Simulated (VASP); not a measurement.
# MgTi6O16 (a cell with a defect) in VASP: single point with PBE

Aim: the single point of MgTi6O16 (a cell with a defect) with PBE.

All numbers are computed with VASP 6.6.1; they aren't measurements. Logs are shortened: lines on timing, memory, paths and dates and some standing lists are left out, and cuts for length are marked.

## Step 1: The cell of the first run

The cell holds a defect, 23 atoms: a = 6.567 Å, b = 6.567 Å, c = 5.927 Å, α = 90.00°, β = 90.00°, γ = 90.00°.

## Step 2: Single point, PBE

File INCAR:

```
PREC = Accurate
ENCUT = 520
EDIFF = 1E-6
ISMEAR = -1
SIGMA = 0.01
LREAL = F
LASPH = T
NELM = 120
ALGO = Normal
ISIF = 2
LWAVE = F
LCHARG = F
GGA = PE
NELECT = 174.0
NBANDS = 102
GGA_COMPAT = F
```

File KPOINTS:

```
Automatic mesh
0
Gamma
  1 1 1
  0.25 0.25 0.25
```

File POSCAR:

```
MgTi6O16
1.0
    4.6435389800      4.6435389800      0.0000000000
   -4.6435389800      4.6435389800      0.0000000000
    0.0000000000      0.0000000000      5.9273749100
Ti O Mg
6 16 1
Direct
    0.0596857270      0.5140226044      0.0312723597
    0.4816791696     -0.0185724725     -0.0048886734
   -0.0100623684     -0.0163711342      0.2606008602
   -0.0277748288      0.5093585970      0.5341472487
    0.4951956923     -0.0240502988      0.4981485134
   -0.0058184071      0.0331680213      0.7625286183
    0.1985422119      0.4999341041      0.2790366773
    0.7011323721     -0.0530301352      0.2260126988
   -0.0102923654      0.2004163213      0.0212380695
    0.4296876819      0.7222481634     -0.0223984482
    0.0129245173      0.8146156447     -0.0172228012
    0.5073957622      0.2634036250      0.1188424911
    0.2773582833     -0.0125959963      0.2592854380
    0.8345199678      0.5323267470      0.2450705451
    0.1801619419      0.4772452669      0.7458591817
    0.6867397934      0.0240932617      0.7601585978
   -0.0278596778      0.1949107144      0.4950159294
    0.4968376512      0.7225006648      0.5044818398
   -0.0086424385      0.8131626581      0.5275750307
    0.5272913635      0.2692679022      0.3626942842
    0.2945973978      0.0511014338      0.7457776954
    0.7956099897      0.5002888982      0.7721352318
    0.6167007561      0.5209647233      1.0400691864
```

Potentials or basis: VASP PAW PBE potentials, release 64 (Ti_sv, O, Mg).

Started as:

```bash
$ cat potpaw_PBE.64/Ti_sv/POTCAR potpaw_PBE.64/O/POTCAR potpaw_PBE.64/Mg/POTCAR > POTCAR
$ mpirun -np 1 vasp_std > vasp.out
```

OUTCAR:

```text
PREC = Accurate
   ENCUT = 520
   EDIFF = 1E-6
   ISMEAR = -1
   LREAL = F
   LASPH = T
   NELM = 120
   ISIF = 2
   GGA = PE
   NELECT = 174.0

 ion  position               nearest neighbor table
   1  0.060  0.514  0.031-   7 1.73  15 1.88  14 1.95  11 2.02   9 2.11  22 2.32  23 2.91
   2  0.482  0.981  0.995-  10 1.74  16 1.96  21 1.98  12 2.00   8 2.00  13 2.06  23 3.16
   3  0.990  0.984  0.261-  13 1.89   8 1.92  19 1.94  17 1.97  11 1.99   9 2.01
   4  0.972  0.509  0.534-  22 1.83  15 1.87  14 1.94  19 2.00  17 2.08   7 2.12
   5  0.495  0.976  0.498-  18 1.66  13 2.01  16 2.02  21 2.03  20 2.10   8 2.11
   6  0.994  0.033  0.763-   9 1.89  17 1.91  11 1.94  21 1.98  19 2.01  16 2.02
   7  0.199  0.500  0.279-   1 1.73   4 2.12
   8  0.701  0.947  0.226-   3 1.92   2 2.00   5 2.11
   9  0.990  0.200  0.021-   6 1.89   3 2.01   1 2.11
  10  0.430  0.722  0.978-   2 1.74  23 1.84
  11  0.013  0.815  0.983-   6 1.94   3 1.99   1 2.02
  12  0.507  0.263  0.119-  20 1.45  23 1.90   2 2.00
  13  0.277  0.987  0.259-   3 1.89   5 2.01   2 2.06
  14  0.835  0.532  0.245-  23 1.88   4 1.94   1 1.95
  15  0.180  0.477  0.746-   4 1.87   1 1.88
  16  0.687  0.024  0.760-   2 1.96   6 2.02   5 2.02
  17  0.972  0.195  0.495-   6 1.91   3 1.97   4 2.08
  18  0.497  0.723  0.504-   5 1.66
  19  0.991  0.813  0.528-   3 1.94   4 2.00   6 2.01
  20  0.527  0.269  0.363-  12 1.45   5 2.10  23 2.59
  21  0.295  0.051  0.746-   2 1.98   6 1.98   5 2.03
  22  0.796  0.500  0.772-   4 1.83  23 1.98   1 2.32
  23  0.617  0.521  0.040-  10 1.84  14 1.88  12 1.90  22 1.98  20 2.59   1 2.91   2 3.16

  LATTYP: Found a simple tetragonal cell.
 ALAT       =     6.5669558029
 C/A-ratio  =     0.9026061828

  Lattice vectors:

 A1 = (   4.6435389800,   4.6435389800,   0.0000000000)
 A2 = (  -4.6435389800,   4.6435389800,   0.0000000000)
 A3 = (   0.0000000000,   0.0000000000,   5.9273749100)

Analysis of symmetry for initial positions (statically):
=====================================================================
 Subroutine PRICEL returns:
 Original cell was already a primitive cell.

 Routine SETGRP: Setting up the symmetry group for a
 simple tetragonal supercell.

 Subroutine GETGRP returns: Found  1 space group operations
 (whereof  1 operations were pure point group operations)
 out of a pool of 16 trial point group operations.

The static configuration has the point symmetry C_1 .

Analysis of symmetry for dynamics (positions and initial velocities):
=====================================================================
 Subroutine PRICEL returns:
 Original cell was already a primitive cell.

 Routine SETGRP: Setting up the symmetry group for a
 simple tetragonal supercell.

 Subroutine GETGRP returns: Found  1 space group operations
 (whereof  1 operations were pure point group operations)
 out of a pool of 16 trial point group operations.

The dynamic configuration has the point symmetry C_1 .

 Subroutine INISYM returns: Found  1 space group operations
 (whereof  1 operations are pure point group operations),
 and found     1 'primitive' translations

----------------------------------------------------------------------------------------

                                     Primitive cell

  volume of cell :     255.6175

  direct lattice vectors                    reciprocal lattice vectors
     4.643538980  4.643538980  0.000000000     0.107676495  0.107676495  0.000000000
    -4.643538980  4.643538980  0.000000000    -0.107676495  0.107676495  0.000000000
     0.000000000  0.000000000  5.927374910     0.000000000  0.000000000  0.168708748

  length of vectors
     6.566955803  6.566955803  5.927374910     0.152277559  0.152277559  0.168708748

  position of ions in fractional coordinates (direct lattice)
     0.059685727  0.514022604  0.031272360
     0.481679170  0.981427528  0.995111327
     0.989937632  0.983628866  0.260600860
     0.972225171  0.509358597  0.534147249
     0.495195692  0.975949701  0.498148513
     0.994181593  0.033168021  0.762528618
[... 15 lines left out ...]
     0.795609990  0.500288898  0.772135232
     0.616700756  0.520964723  0.040069186

  ion indices of the primitive-cell ions
   primitive index   ion index
                 1           1
                 2           2
                 3           3
                 4           4
                 5           5
                 6           6
[... 15 lines left out ...]
                22          22
                23          23

----------------------------------------------------------------------------------------

 KPOINTS: Automatic mesh

Automatic generation of k-mesh.
 Grid dimensions read from file:
 generate k-points for:    1    1    1

 Generating k-lattice:

  Cartesian coordinates                     Fractional coordinates (reciprocal lattice)
     0.107676495  0.107676495  0.000000000     1.000000000  0.000000000  0.000000000
    -0.107676495  0.107676495  0.000000000     0.000000000  1.000000000  0.000000000
     0.000000000  0.000000000  0.168708748     0.000000000  0.000000000  1.000000000

  Length of vectors
     0.152277559  0.152277559  0.168708748

  Shift w.r.t. Gamma in fractional coordinates (k-lattice)
     0.250000000  0.250000000  0.250000000

 Subroutine IBZKPT returns following result:
 ===========================================

 Found      4 irreducible k-points:

 Following reciprocal coordinates:
            Coordinates               Weight
  0.250000  0.250000  0.250000      2.000000
 -0.250000  0.250000  0.250000      2.000000
 -0.250000 -0.250000  0.250000      2.000000
  0.250000 -0.250000  0.250000      2.000000
   k-points           NKPTS =      4   k-points in BZ     NKDIM =      4   number of bands    NBANDS=    102
   number of dos      NEDOS =    301   number of ions     NIONS =     23
   total plane-waves  NPLWV = 120000
   dimension x,y,z NGX =    50 NGY =   50 NGZ =   48
   dimension x,y,z NGXF=   100 NGYF=  100 NGZF=   96
   ions per type =               6  16   1
   NGX,Y,Z   is equivalent  to a cutoff of  12.66, 12.66, 13.46 a.u.
   NGXF,Y,Z  is equivalent  to a cutoff of  25.32, 25.32, 26.93 a.u.
 SYSTEM =  unknown system
   PREC   = accura    normal or accurate (medium, high low for compatibility)
   ISTART =      0    job   : 0-new  1-cont  2-samecut
   ICHARG =      2    charge: 1-file 2-atom 10-const
   ISPIN  =      1    spin polarized calculation?
   LNONCOLLINEAR =      F non collinear calculations
   LSORBIT =      F    spin-orbit coupling
   LASPH  =      T    aspherical Exc in radial PAW
   ENCUT  =  520.0 eV  38.22 Ry    6.18 a.u.  12.21 12.21 11.02*2*pi/ulx,y,z
   NELM   =    120;   NELMIN=  2; NELMDL= -5     # of ELM steps
   EDIFF  = 0.1E-05   stopping-criterion for ELM
   LREAL  =      F    real-space projection
   EDIFFG = 0.1E-04   stopping-criterion for IOM
   NSW    =      0    number of steps for IOM
   IBRION =     -1    ionic relax: 0-MD 1-quasi-New 2-CG
   NFREE  =      0    steps in history (QN), initial steepest desc. (CG)
   ISIF   =      2    stress and relaxation
   ISYM   =      2    0-nonsym 1-usesym 2-fastsym
   POTIM  = 0.5000    time-step for ionic-motion
   TEBEG  =    0.0;   TEEND  =   0.0 temperature during run
   PSTRESS=    0.0 pullay stress
   NELECT =     174.0000    total number of electrons
   NUPDOWN=      -1.0000    fix difference up-down
   EMIN   =  10.00;   EMAX   =-10.00  energy-range for DOS
   EFERMI =   0.00;   METHOD = LEGACY
   ISMEAR =    -1;   SIGMA  =   0.01  broadening in eV -4-tet -1-fermi 0-gaus
   EFERMI_NEDOS =   21; number of points for ismear=-14 and -15
   IALGO  =     38    algorithm
   IMIX   =      4    mixing-type and parameters
     AMIX     =   0.40;   BMIX     =  1.00
     AMIX_MAG =   1.60;   BMIX_MAG =  1.00
  volume/ion in A,a.u.               =      11.11        75.00
  Fermi-wavevector in a.u.,A,eV,Ry     =   1.440106  2.721405 28.217185  2.073905
  Thomas-Fermi vector in A             =   2.558887
   LORBIT       =      0    0 simple, 1 ext, 2 COOP (PROOUT), +10 PAW based schemes
   GGA     = PE    functional components
   LHFCALC =     F    Hartree Fock is set to
   AEXX    =    0.0000 exact exchange contribution
   IVDW    =     0    specifies the selected vdW correction
   LEPSILON=     F    determine dielectric tensor
   LRPA    =     F    only Hartree local field effects (RPA)
 non-spin polarized calculation
  energy-cutoff  :      520.00
  volume of cell :      255.62
 maximum number of plane-waves:      6869
 NGX is ok and might be reduce to    50
   NGX = 25   NGY = 25   NGZ = 23

 number of electron     174.0000003 magnetization

 Free energy of the ion-electron system (eV)
  ---------------------------------------------------
  ext. energy  EPLUGINS =         0.00000000
  ---------------------------------------------------
  free energy    TOTEN  =      -167.08158665 eV

  energy without entropy =     -167.08158665  energy(sigma->0) =     -167.08158665

 E-fermi :   4.5589     XC(G=0): -10.8996

 val. band max:        4.1753113490   @ k =  -0.2500   0.2500   0.2500
 cond. band min:       5.6768494129   @ k =   0.2500  -0.2500   0.2500
 fundamental gap:      1.5015380639
 Fermi energy:         4.5589462909

 k-point     1 :       0.2500    0.2500    0.2500
  band No.  band energies     occupation
      1     -53.6973      2.00000
      2     -53.5343      2.00000
      3     -53.1240      2.00000
      4     -52.9513      2.00000
      5     -52.7229      2.00000
      6     -52.3042      2.00000
[... 91 lines left out ...]
     98       7.0274      0.00000
     99       7.2295      0.00000

 k-point     2 :      -0.2500    0.2500    0.2500
  band No.  band energies     occupation
      1     -53.6973      2.00000
      2     -53.5343      2.00000
      3     -53.1240      2.00000
      4     -52.9513      2.00000
      5     -52.7229      2.00000
      6     -52.3042      2.00000
[... 91 lines left out ...]
     98       7.0159      0.00000
     99       7.1999      0.00000

 k-point     3 :      -0.2500   -0.2500    0.2500
  band No.  band energies     occupation
      1     -53.6973      2.00000
      2     -53.5343      2.00000
      3     -53.1240      2.00000
      4     -52.9513      2.00000
      5     -52.7229      2.00000
      6     -52.3042      2.00000
[... 91 lines left out ...]
     98       7.0390      0.00000
     99       7.2331      0.00000

 k-point     4 :       0.2500   -0.2500    0.2500
  band No.  band energies     occupation
      1     -53.6973      2.00000
      2     -53.5343      2.00000
      3     -53.1240      2.00000
      4     -52.9513      2.00000
      5     -52.7229      2.00000
      6     -52.3042      2.00000
[... 91 lines left out ...]
     98       7.0584      0.00000
     99       7.1720      0.00000
 [bands above 99 left out]

------------------------ aborting loop because EDIFF is reached ----------------------------------------

  FORCE on cell =-STRESS in cart. coord.  units (eV):
  Direction    XX          YY          ZZ          XY          YZ          ZX
  --------------------------------------------------------------------------------------
  -------------------------------------------------------------------------------------
  Total       50.8982846     50.3695428     41.3091279     -2.1154492      0.6273743      0.7899783
  in kB      319.0238439    315.7097594    258.9202540    -13.2593613      3.9323009      4.9514817
  external PRESSURE =     297.8846191 kB  Pullay stress =       0.0000000 kB

 VOLUME and BASIS-vectors are now :
 -----------------------------------------------------------------------------
  energy-cutoff  :      520.00
  volume of cell :      255.62
      direct lattice vectors                 reciprocal lattice vectors
     4.643538980  4.643538980  0.000000000     0.107676495  0.107676495  0.000000000
    -4.643538980  4.643538980  0.000000000    -0.107676495  0.107676495  0.000000000
     0.000000000  0.000000000  5.927374910     0.000000000  0.000000000  0.168708748

 POSITION                                       TOTAL-FORCE (eV/Angst)
 -----------------------------------------------------------------------------------
     -2.10973      2.66404      0.18536        -0.025450     -0.134069     -0.117477
     -2.32060      6.79399      5.89840        -0.086266      0.038808      0.053197
      0.02929      9.16433      1.54468        -0.039980     -0.047809     -0.024081
      2.14934      6.87979      3.16609         0.123388     -0.025479     -0.058864
     -2.23240      6.83132      2.95271        -0.190844      0.194806     -0.061721
      4.46250      4.77054      4.51979         0.054207     -0.053993     -0.073783
[... 15 lines left out ...]
      1.37133      6.01756      4.57674        -0.020465      0.000096      0.059570
      0.44455      5.28279      0.23751         0.015869     -0.070710     -0.081108
 -----------------------------------------------------------------------------------
    total drift:                               -0.000499      0.001044     -0.000853

  FREE ENERGIE OF THE ION-ELECTRON SYSTEM (eV)
  ---------------------------------------------------
  free  energy   TOTEN  =      -167.0815866502 eV

  energy  without entropy=     -167.0815866502  energy(sigma->0) =     -167.08158665
```

It took 7.6 min on 1 thread of Intel Xeon 8481C, shared host; peak memory 0.37 GiB.

Results:

| Property | Result |
| --- | --- |
| Free energy | -167.0816 eV |
| Largest force | 0.280 eV/Å |

Forces in eV/Å, atoms in the order of the input:
```
Ti  -0.025 -0.134 -0.117
Ti  -0.086  0.039  0.053
Ti  -0.040 -0.048 -0.024
Ti   0.123 -0.025 -0.059
Ti  -0.191  0.195 -0.062
Ti   0.054 -0.054 -0.074
O    0.014  0.109  0.095
O   -0.029  0.022  0.058
O    0.043  0.116  0.041
O    0.060 -0.021  0.000
O   -0.092 -0.008  0.104
O   -0.125 -0.068 -0.212
O    0.100  0.001 -0.004
O   -0.023 -0.086 -0.028
O    0.084  0.077 -0.047
O   -0.040  0.035  0.022
O   -0.102  0.045 -0.077
O    0.179 -0.155  0.021
O    0.047  0.027  0.099
O    0.011  0.005  0.241
O    0.044  0.001 -0.009
O   -0.020  0.000  0.060
Mg   0.016 -0.071 -0.081
```

Caveat: the cell carries a net charge on a neutralising background, which shifts energy and pressure; the cell is charged against a uniform background, so pressure and absolute levels hang on convention.
